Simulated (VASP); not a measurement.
Input of a VASP 6.6.1 run:

INCAR

```
SYSTEM = CdTe
  PREC = Accurate
  ENCUT = 400
  EDIFF = 1E-6
  ISMEAR = 0
  SIGMA = 0.02
  LREAL = .False.
  LASPH = .True.
  NELM = 120
  ALGO = Normal
  ISIF = 2
  LWAVE = .False.
  LCHARG = .False.
  LDIPOL = .True.
  IDIPOL = 3
  DIPOL = 0.5 0.5 0.500
  GGA = PE
  IVDW = 12
  NBANDS = 16
  GGA_COMPAT = .False.
  NELMDL = -8
```

KPOINTS

```
regular mesh
0
Gamma
  9 9 1
  0 0 0
```

File POSCAR:

```
CdTe
1.0
    4.5990000000      0.0000000000      0.0000000000
   -2.2995000000      3.9828508320      0.0000000000
    0.0000000000      0.0000000000     28.0000000000
Cd Te
1 1
Direct
    0.3333333333      0.6666666667      0.5051071429
    0.6666666667      0.3333333333      0.4948928571
```

Potentials or basis: VASP PAW PBE potentials, release 64 (Cd, Te).

Command:

```bash
$ cat potpaw_PBE.64/Cd/POTCAR potpaw_PBE.64/Te/POTCAR > POTCAR
$ mpirun -np 1 vasp_std > vasp.out
```

Q: Estimate the band gap on the k mesh.

A: 1.32 eV.

Q: Estimate the largest force.

A: 0.195 eV/Å.

Q: Predict the dispersion energy per atom.

A: -0.158 eV.

Forces in eV/Å, atoms in the order of the input:
```
Cd   0.000  0.000  0.195
Te   0.000  0.000 -0.195
```

Caveat: spin-orbit coupling is left out, which moves the levels of the heavy elements.

The PBE+D3(BJ) single point behind this (2 atoms in its input) took 86 s on one MPI rank of Intel Xeon 8481C. The host was shared, so the time is rough.
